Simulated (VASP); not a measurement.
Input of a VASP 6.6.1 run:

File INCAR:

```
ALGO     = Normal         # electronic algorithm
EDIFF    = 1E-6           # SCF threshold, eV
EDIFFG   = -0.005         # ionic threshold
ENCUT    = 600            # plane-wave cutoff, eV
GGA      = PE             # functional
IBRION   = 2              # ionic algorithm
ISIF     = 4              # what is computed and relaxed
ISMEAR   = -1             # smearing method
LASPH    = True           # aspherical terms in the spheres
LCHARG   = False          # write CHGCAR
LREAL    = False          # projectors in reciprocal space
LWAVE    = False          # write WAVECAR
NELM     = 80             # most SCF steps
NSW      = 50             # ionic steps
PREC     = Accurate       # precision mode
SIGMA    = 0.05           # smearing width, eV
```

Contents of KPOINTS:

```
k-points
0
Gamma
  6 6 4
```

POSCAR

```
Ba
1.0
    3.3016209631      0.0000000000      0.0000000000
   -1.6508104815      2.8592876277      0.0000000000
    0.0000000000      0.0000000000     10.8285910018
Ba
4
Direct
    0.0000000000      0.0000000000      0.0000000000
    0.0000000000      0.0000000000      0.5000000000
    0.3333333333      0.6666666667      0.2500000000
    0.6666666667      0.3333333333      0.7500000000
```

Potentials or basis: VASP PAW PBE potentials, release 64 (Ba_sv).

Run with:

```console
$ cat potpaw_PBE.64/Ba_sv/POTCAR > POTCAR
$ mpirun -np 1 vasp_std > vasp.out
```

(1) Estimate the band gap on the k mesh.

Answers

(1) zero (bands 20 and 21 overlap by 1.39 eV).

Caveat: the k points lie up to 0.36 Å⁻¹ apart in the final cell, too coarse for converged energies and pressures of a metal; spin-orbit coupling is left out, which moves the levels of the heavy elements.

Time and hardware: the PBE cell relaxation behind this (4 atoms in its input) took 1.7 min (wall time) on one MPI rank of Intel Xeon Platinum 8375C (Ice Lake). The host was shared, so the time is rough.
